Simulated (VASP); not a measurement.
A run of VASP 6.6.1:

File INCAR:

```
SYSTEM = HfB5
ALGO = Normal ; EDIFF = 1E-6
ENCUT = 500 ; GGA = PE
GGA_COMPAT = .FALSE. ; ISIF = 2
ISMEAR = 0 ; LASPH = .TRUE.
LCHARG = .TRUE. ; LELF = .TRUE.
LREAL = .FALSE. ; LVHAR = .TRUE.
LWAVE = .FALSE. ; NBANDS = 22
NELM = 120 ; PREC = Accurate
SIGMA = 0.1
```

The input KPOINTS:

```
k-points
0
G
  12 12 2
  0 0 0
```

Contents of POSCAR:

```
HfB5
1.0
    2.4365126400      0.0000000000      0.0000000000
   -1.2182563200      2.1100818400      0.0000000000
    0.0000000000      0.0000000000     11.9461864800
Hf B
1 5
Direct
    0.6666666700      0.3333333300      0.5000000000
    0.0000000000      0.0000000000      0.6553778100
    0.6666666700      0.3333333300      0.8228151200
    0.0000000000      0.0000000000      0.0000000000
    0.6666666700      0.3333333300      0.1771848800
    0.0000000000      0.0000000000      0.3446221900
```

Potentials or basis: VASP PAW PBE potentials, release 64 (Hf_pv, B).

Run with:

```console
$ cat potpaw_PBE.64/Hf_pv/POTCAR potpaw_PBE.64/B/POTCAR > POTCAR
$ mpirun -np 1 vasp_std > vasp.out
```

Hardware: 1 thread of Intel Xeon 8481C, with other jobs on the host.

Question: How long does it take, and how much memory?

Answer: Run time: 100 s on 1 thread of Intel Xeon 8481C, with other jobs on the host, peak memory 0.2 GiB. Counts: scf iterations 23, k points 38.
